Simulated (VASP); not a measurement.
Wanted: the native input for a VASP 6.6.1 run.

```yaml
Task: single point
Functional: PBE
Potentials_or_basis: VASP PAW PBE potentials, release 64 (V_sv, Li_sv, Sb)
Cutoff: 750 eV
k_mesh: 5 × 5 × 5
Occupations: fermi-dirac, width 0.1 eV
Spin: no spin polarisation
Dipole_correction: no
Further_INCAR_settings: ALGO = Normal; EDIFF = 1e-06; NBANDS = 39
```

The structure of Li3V3Sb2 lies in POSCAR:

```
Li3V3Sb2
1.0
    4.8515314089     -0.0000002666     -0.0000001330
   -2.4257654735      4.2015495807     -0.0000000487
   -2.4257654597      1.4005167836      6.1199305184
V Li Sb
3 3 2
Direct
    0.5000000000      0.5000000000      0.5000000000
    0.0699755790      0.9300244210      0.2099267370
    0.9300244210      0.0699755790      0.7900732630
    0.5000000000      0.0000000000      0.0000000000
    0.0000000000      0.5000000000      0.0000000000
    0.5000000000      0.5000000000      0.0000000000
    0.2169583930      0.7830416070      0.6508751791
    0.7830416070      0.2169583930      0.3491248209
```

One way to write it, as run:

INCAR

```
  ALGO = Normal
  EDIFF = 1E-6
  ENCUT = 750
  GGA = PE
  GGA_COMPAT = False
  ISIF = 2
  ISMEAR = -1
  LASPH = True
  LCHARG = False
  LREAL = False
  LWAVE = False
  NBANDS = 39
  NELM = 120
  PREC = Accurate
  SIGMA = 0.1
```

KPOINTS

```
k-points
0
Gamma
  5 5 5
```

Potentials or basis: VASP PAW PBE potentials, release 64 (V_sv, Li_sv, Sb).

The run is started by

```console
$ cat potpaw_PBE.64/V_sv/POTCAR potpaw_PBE.64/Li_sv/POTCAR potpaw_PBE.64/Sb/POTCAR > POTCAR
$ mpirun -np 1 vasp_std > vasp.out
```

It gave:

The pressure is 0.0 GPa. The largest force is 0.015 eV/Å and the band gap on the k mesh is zero (bands 29 and 30 overlap by 0.57 eV).

Caveat: spin-orbit coupling is left out, which moves the levels of the heavy elements.

Run time: 5.1 min on 1 thread of Oxide Virtual Turin-like Processor, with other jobs on the host, peak memory 0.4 GiB.
